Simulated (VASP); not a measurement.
# PbSe in VASP: notebook, part 3 of 3

VASP 6.6.1. Earlier steps stand in the parts before.

## (6) Single point, r2SCAN (29.47 Å³/atom)

POSCAR

```
PbSe
1.0
    0.0000000000      3.0889947910      3.0889947910
    3.0889947910      0.0000000000      3.0889947910
    3.0889947910      3.0889947910      0.0000000000
Pb Se
1 1
Direct
    0.5000000000      0.5000000000      0.5000000000
    0.0000000000      0.0000000000      0.0000000000
```

INCAR.step1

```
PREC = Accurate
ENCUT = 520
ISMEAR = 0
SIGMA = 0.05
LREAL = False
LASPH = True
NELM = 100
NBANDS = 17
GGA = PE
ALGO = Normal
EDIFF = 1E-4
LWAVE = True
LCHARG = False
```

INCAR.step2

```
PREC = Accurate
ENCUT = 520
EDIFF = 1E-6
ISMEAR = 0
SIGMA = 0.05
LREAL = False
LASPH = True
NELM = 100
ALGO = Normal
ISIF = 2
LWAVE = False
LCHARG = True
METAGGA = R2SCAN
LMIXTAU = True
LELF = True
LVHAR = True
NBANDS = 17
ISTART = 1
```

KPOINTS

```
regular mesh
0
Gamma
  10 10 10
```

Potentials or basis: VASP PAW PBE potentials, release 64 (Pb_d, Se).

Run with:

```
$ cat potpaw_PBE.64/Pb_d/POTCAR potpaw_PBE.64/Se/POTCAR > POTCAR
$ cp INCAR.step1 INCAR
$ mpirun -np 1 vasp_std > vasp.out
$ cp INCAR.step2 INCAR
$ mpirun -np 1 vasp_std > vasp.out
```

OUTCAR:

```text
PREC = Accurate
   ENCUT = 520
   EDIFF = 1E-6
   ISMEAR = 0
   LREAL = False
   LASPH = True
   NELM = 100
   ISIF = 2
   METAGGA = R2SCAN
   ISTART = 1

 ion  position               nearest neighbor table
   1  0.500  0.500  0.500-   2 3.09   2 3.09   2 3.09   2 3.09   2 3.09   2 3.09
   2  0.000  0.000  0.000-   1 3.09   1 3.09   1 3.09   1 3.09   1 3.09   1 3.09

  LATTYP: Found a face centered cubic cell.
 ALAT       =     6.1779895820

  Lattice vectors:

 A1 = (   0.0000000000,   3.0889947910,   3.0889947910)
 A2 = (   3.0889947910,   0.0000000000,   3.0889947910)
 A3 = (   3.0889947910,   3.0889947910,   0.0000000000)

Analysis of symmetry for initial positions (statically):
=====================================================================
 Subroutine PRICEL returns:
 Original cell was already a primitive cell.

 Routine SETGRP: Setting up the symmetry group for a
 face centered cubic supercell.

 Subroutine GETGRP returns: Found 48 space group operations
 (whereof 48 operations were pure point group operations)
 out of a pool of 48 trial point group operations.

The static configuration has the point symmetry O_h .

Analysis of symmetry for dynamics (positions and initial velocities):
=====================================================================
 Subroutine PRICEL returns:
 Original cell was already a primitive cell.

 Routine SETGRP: Setting up the symmetry group for a
 face centered cubic supercell.

 Subroutine GETGRP returns: Found 48 space group operations
 (whereof 48 operations were pure point group operations)
 out of a pool of 48 trial point group operations.

The dynamic configuration has the point symmetry O_h .

 Subroutine INISYM returns: Found 48 space group operations
 (whereof 48 operations are pure point group operations),
 and found     1 'primitive' translations

----------------------------------------------------------------------------------------

                                     Primitive cell

  volume of cell :      58.9497

  direct lattice vectors                    reciprocal lattice vectors
     0.000000000  3.088994791  3.088994791    -0.161864954  0.161864954  0.161864954
     3.088994791  0.000000000  3.088994791     0.161864954 -0.161864954  0.161864954
     3.088994791  3.088994791  0.000000000     0.161864954  0.161864954 -0.161864954

  length of vectors
     4.368498328  4.368498328  4.368498328     0.280358324  0.280358324  0.280358324

  position of ions in fractional coordinates (direct lattice)
     0.500000000  0.500000000  0.500000000
     0.000000000  0.000000000  0.000000000

  ion indices of the primitive-cell ions
   primitive index   ion index
                 1           1
                 2           2

----------------------------------------------------------------------------------------

 KPOINTS: regular mesh

Automatic generation of k-mesh.
 Grid dimensions read from file:
 generate k-points for:   10   10   10

 Generating k-lattice:

  Cartesian coordinates                     Fractional coordinates (reciprocal lattice)
    -0.016186495  0.016186495  0.016186495     0.100000000  0.000000000  0.000000000
     0.016186495 -0.016186495  0.016186495     0.000000000  0.100000000  0.000000000
     0.016186495  0.016186495 -0.016186495     0.000000000  0.000000000  0.100000000

  Length of vectors
     0.028035832  0.028035832  0.028035832

  Shift w.r.t. Gamma in fractional coordinates (k-lattice)
     0.000000000  0.000000000  0.000000000

 Subroutine IBZKPT returns following result:
 ===========================================

 Found     47 irreducible k-points:

 Following reciprocal coordinates:
            Coordinates               Weight
  0.000000  0.000000  0.000000      1.000000
  0.100000  0.000000  0.000000      8.000000
  0.200000  0.000000  0.000000      8.000000
  0.300000  0.000000  0.000000      8.000000
  0.400000  0.000000  0.000000      8.000000
  0.500000  0.000000  0.000000      4.000000
[... 16 lines left out ...]
  0.300000  0.300000  0.000000      6.000000
  0.400000  0.300000  0.000000     24.000000
 [... further k-points ...]
   k-points           NKPTS =     47   k-points in BZ     NKDIM =     47   number of bands    NBANDS=     17
   number of dos      NEDOS =    301   number of ions     NIONS =      2
   total plane-waves  NPLWV =  32768
   dimension x,y,z NGX =    32 NGY =   32 NGZ =   32
   dimension x,y,z NGXF=    64 NGYF=   64 NGZF=   64
   ions per type =               1   1
   NGX,Y,Z   is equivalent  to a cutoff of  12.18, 12.18, 12.18 a.u.
   NGXF,Y,Z  is equivalent  to a cutoff of  24.36, 24.36, 24.36 a.u.
 SYSTEM =  unknown system
   PREC   = accura    normal or accurate (medium, high low for compatibility)
   ISTART =      1    job   : 0-new  1-cont  2-samecut
   ICHARG =      0    charge: 1-file 2-atom 10-const
   ISPIN  =      1    spin polarized calculation?
   LNONCOLLINEAR =      F non collinear calculations
   LSORBIT =      F    spin-orbit coupling
   LASPH  =      T    aspherical Exc in radial PAW
   ENCUT  =  520.0 eV  38.22 Ry    6.18 a.u.   8.12  8.12  8.12*2*pi/ulx,y,z
   NELM   =    100;   NELMIN=  2; NELMDL=  0     # of ELM steps
   EDIFF  = 0.1E-05   stopping-criterion for ELM
   LREAL  =      F    real-space projection
   EDIFFG = 0.1E-04   stopping-criterion for IOM
   NSW    =      0    number of steps for IOM
   IBRION =     -1    ionic relax: 0-MD 1-quasi-New 2-CG
   NFREE  =      0    steps in history (QN), initial steepest desc. (CG)
   ISIF   =      2    stress and relaxation
   ISYM   =      2    0-nonsym 1-usesym 2-fastsym
   POTIM  = 0.5000    time-step for ionic-motion
   TEBEG  =    0.0;   TEEND  =   0.0 temperature during run
   PSTRESS=    0.0 pullay stress
   NELECT =      20.0000    total number of electrons
   NUPDOWN=      -1.0000    fix difference up-down
   EMIN   =  10.00;   EMAX   =-10.00  energy-range for DOS
   EFERMI =   0.00;   METHOD = LEGACY
   ISMEAR =     0;   SIGMA  =   0.05  broadening in eV -4-tet -1-fermi 0-gaus
   EFERMI_NEDOS =   21; number of points for ismear=-14 and -15
   IALGO  =     38    algorithm
   IMIX   =      4    mixing-type and parameters
     AMIX     =   0.40;   BMIX     =  1.00
     AMIX_MAG =   1.60;   BMIX_MAG =  1.00
  volume/ion in A,a.u.               =      29.47       198.91
  Fermi-wavevector in a.u.,A,eV,Ry     =   1.141802  2.157694 17.738091  1.303713
  Thomas-Fermi vector in A             =   2.278502
   LORBIT       =      0    0 simple, 1 ext, 2 COOP (PROOUT), +10 PAW based schemes
   METAGGA = R2SCAN    functional components
   LHFCALC =     F    Hartree Fock is set to
   AEXX    =    0.0000 exact exchange contribution
   IVDW    =     0    specifies the selected vdW correction
   LEPSILON=     F    determine dielectric tensor
   LRPA    =     F    only Hartree local field effects (RPA)
 non-spin polarized calculation
 Gauss-broadening in eV      SIGMA  =   0.05
  energy-cutoff  :      520.00
  volume of cell :       58.95
 maximum number of plane-waves:      1604
   NGX = 17   NGY = 17   NGZ = 17

 number of electron      19.9999993 magnetization

 Free energy of the ion-electron system (eV)
  ---------------------------------------------------
  ext. energy  EPLUGINS =         0.00000000
  ---------------------------------------------------
  free energy    TOTEN  =       -71.93895375 eV

  energy without entropy =      -71.93895375  energy(sigma->0) =      -71.93895375

 E-fermi :   4.7734     XC(G=0):  -9.9313

 val. band max:        4.5525182541   @ k =   0.5000   0.0000   0.0000
 cond. band min:       5.2237454981   @ k =   0.5000   0.0000   0.0000
 fundamental gap:      0.6712272440
 Fermi energy:         4.7734125574

 k-point     1 :       0.0000    0.0000    0.0000
  band No.  band energies     occupation
      1     -12.8490      2.00000
      2     -12.8490      2.00000
      3     -12.8489      2.00000
      4     -12.8442      2.00000
      5     -12.8442      2.00000
      6      -9.3338      2.00000
[... 9 lines left out ...]
     16      11.5927      0.00000
     17      13.2842      0.00000
[... 441 lines left out ...]
 k-point    24 :       0.4000    0.3000    0.0000
  band No.  band energies     occupation
      1     -12.9267      2.00000
      2     -12.8591      2.00000
      3     -12.8346      2.00000
      4     -12.8191      2.00000
      5     -12.8167      2.00000
      6      -8.2778      2.00000
[... 9 lines left out ...]
     16      15.8443      0.00000
     17      16.5685      0.00000

 [... further k-points ...]

------------------------ aborting loop because EDIFF is reached ----------------------------------------

  FORCE on cell =-STRESS in cart. coord.  units (eV):
  Direction    XX          YY          ZZ          XY          YZ          ZX
  --------------------------------------------------------------------------------------
  -------------------------------------------------------------------------------------
  Total        0.0055726      0.0055726      0.0055726      0.0000000      0.0000000      0.0000000
  in kB        0.1514564      0.1514564      0.1514564      0.0000000      0.0000000      0.0000000
  external PRESSURE =       0.1514564 kB  Pullay stress =       0.0000000 kB

 VOLUME and BASIS-vectors are now :
 -----------------------------------------------------------------------------
  energy-cutoff  :      520.00
  volume of cell :       58.95
      direct lattice vectors                 reciprocal lattice vectors
     0.000000000  3.088994791  3.088994791    -0.161864954  0.161864954  0.161864954
     3.088994791  0.000000000  3.088994791     0.161864954 -0.161864954  0.161864954
     3.088994791  3.088994791  0.000000000     0.161864954  0.161864954 -0.161864954

 POSITION                                       TOTAL-FORCE (eV/Angst)
 -----------------------------------------------------------------------------------
      3.08899      3.08899      3.08899        -0.000000     -0.000000     -0.000000
      0.00000      0.00000      0.00000         0.000000      0.000000      0.000000
 -----------------------------------------------------------------------------------
    total drift:                               -0.000000     -0.000000      0.000000

  FREE ENERGIE OF THE ION-ELECTRON SYSTEM (eV)
  ---------------------------------------------------
  free  energy   TOTEN  =       -71.9389537538 eV

  energy  without entropy=      -71.9389537538  energy(sigma->0) =      -71.93895375
```

OUTCAR.step1:

```text
PREC = Accurate
   ENCUT = 520
   ISMEAR = 0
   LREAL = False
   LASPH = True
[... 701 lines left out ...]
      3.08899      3.08899      3.08899        -0.000000     -0.000000      0.000000
      0.00000      0.00000      0.00000         0.000000      0.000000     -0.000000
 -----------------------------------------------------------------------------------
    total drift:                                0.000000     -0.000000      0.000000

  FREE ENERGIE OF THE ION-ELECTRON SYSTEM (eV)
  ---------------------------------------------------
  free  energy   TOTEN  =        -8.1946195427 eV

  energy  without entropy=       -8.1946195425  energy(sigma->0) =       -8.19461954
```

OSZICAR.step1:

```text
N       E                     dE             d eps       ncg     rms          rms(c)
DAV:   1     0.150469467000E+03    0.15047E+03   -0.97230E+03  1598   0.121E+03
DAV:   2     0.252649753057E+01   -0.14794E+03   -0.14285E+03  1692   0.301E+02
DAV:   3    -0.826901605660E+01   -0.10796E+02   -0.10658E+02  2090   0.859E+01
DAV:   4    -0.849526196802E+01   -0.22625E+00   -0.22610E+00  1983   0.141E+01
DAV:   5    -0.850263003174E+01   -0.73681E-02   -0.73677E-02  2274   0.256E+00    0.273E+00
DAV:   6    -0.819580753900E+01    0.30682E+00   -0.76612E-01  2433   0.584E+00    0.151E+00
DAV:   7    -0.819143246589E+01    0.43751E-02   -0.12399E-01  1905   0.166E+00    0.844E-01
DAV:   8    -0.819505088708E+01   -0.36184E-02   -0.13900E-02  1909   0.127E+00    0.177E-01
DAV:   9    -0.819454188635E+01    0.50900E-03   -0.29807E-03  2418   0.517E-01    0.557E-02
DAV:  10    -0.819461954268E+01   -0.77656E-04   -0.24154E-04  1837   0.868E-02
   1 F= -.81946195E+01 E0= -.81946195E+01  d E =-.144401E-09
```

Wall time 47 s (1 thread of Intel Xeon 6975P-C (Granite Rapids), shared host); peak memory 0.22 GiB.

What came out:

```yaml
Free_energy: -71.9390 eV
Pressure: 0.0 GPa
Band_gap_on_the_k_mesh: 0.67 eV
```

Levels at points of the mesh, in eV from the valence-band top:
| k point | band 7 | band 8 | band 9 | band 10 | band 11 | band 12 | band 13 | band 14 |
| --- | --- | --- | --- | --- | --- | --- | --- | --- |
| (0.00, 0.00, 0.00) | -6.38 | -1.87 | -1.87 | -1.87 | 5.00 | 5.00 | 5.00 | 7.04 |
| (0.50, 0.00, 0.00) | -8.88 | -1.48 | -1.48 | 0.00 | 0.67 | 2.00 | 2.00 | 9.07 |
| (0.50, 0.50, 0.00) | -7.48 | -4.89 | -3.19 | -3.19 | 4.16 | 5.91 | 5.91 | 6.37 |

Caveat: the PAW data sets were made with another functional, which shifts forces and pressure a little; spin-orbit coupling is left out, which moves the levels of the heavy elements. A k mesh can miss the band edges.

## (7) Summary

| level | cell | k mesh | gap on the mesh (eV) | pressure (GPa) |
| --- | --- | --- | --- | --- |
| r2SCAN | a = 4.369, b = 4.412 Å, angles 59.7, 59.3, 59.7°, 2 atoms | 10 × 10 × 10 | 0.57 | 0.0 |
| PBE | a = 4.396 Å, angles 60.0°, 2 atoms | 6 × 6 × 6 | 0.44 | 0.0 |
| r2SCAN | a = 4.309 Å, angles 60.0°, 2 atoms | 10 × 10 × 10 | 0.53 | 2.3 |
| r2SCAN | a = 4.339 Å, angles 60.0°, 2 atoms | 10 × 10 × 10 | 0.60 | 1.1 |
| r2SCAN | a = 4.368 Å, angles 60.0°, 2 atoms | 10 × 10 × 10 | 0.67 | 0.0 |

Alike in all rows: task single point; potentials or basis VASP PAW PBE potentials, release 64 (Pb_d, Se); no spin polarisation; cutoff (eV) 520; smearing gaussian 0.05 eV.

Caveats: spin-orbit coupling is left out, which moves the levels of the heavy elements; the PAW data sets were made with another functional, which shifts forces and pressure a little (at least some runs).

Absolute energies hang on the potentials; compare differences alone.
